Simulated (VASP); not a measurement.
Input of a VASP 6.6.1 run:

INCAR

```
  PREC = Accurate
  ENCUT = 520
  EDIFF = 1E-7
  ISMEAR = 0
  SIGMA = 0.1
  LREAL = F
  LASPH = T
  NELM = 150
  ALGO = Normal
  ISIF = 2
  LWAVE = F
  LCHARG = T
  ISPIN = 2
  MAGMOM = 0 0 0 1 1 0
  LORBIT = 11
  GGA = PE
  LELF = T
  LVHAR = T
  NBANDS = 26
```

File KPOINTS:

```
regular mesh
0
Gamma
  6 6 2
```

The input POSCAR:

```
B3N2Cl
1.0
    2.8342811000      0.0000000000      0.0000000000
    0.0000000000      2.8342811000      0.0000000000
    0.0000000000      0.0000000000      8.4736735300
B N Cl
3 2 1
Direct
    0.5000000000      0.5000000000      0.1837450000
    0.5000000000      0.5000000000      0.5000000000
    0.5000000000      0.5000000000      0.8162550000
    0.0000000000      0.0000000000      0.3342649900
    0.0000000000      0.0000000000      0.6657350100
    0.0000000000      0.0000000000      0.0000000000
```

Potentials or basis: VASP PAW PBE potentials, release 64 (B, N, Cl).

The run is started by

```bash
$ cat potpaw_PBE.64/B/POTCAR potpaw_PBE.64/N/POTCAR potpaw_PBE.64/Cl/POTCAR > POTCAR
$ mpirun -np 1 vasp_std > vasp.out
```

(1) What does it give for the largest force?

(2) What does it give for the site moments?

(3) Estimate the pressure.

(4) Predict the net moment.

Answers

(1) 2.333 eV/Å.

(2) B -0.01, +0.02 (each value once); N +0.18; Cl +0.01 μB.

(3) -19.9 GPa.

(4) 0.51 μB per cell.

Caveat: the k points lie up to 0.37 Å⁻¹ apart; a moment this small can come from the mesh or the smearing; forces of over 1 eV/Å act on the atoms, so gaps and moduli don't describe the material at rest.

Cost: the PBE single point behind this (6 atoms in its input) took 97 s on one MPI rank of Intel Xeon 6975P-C (Granite Rapids). The host was shared with other jobs, which can slow a run.
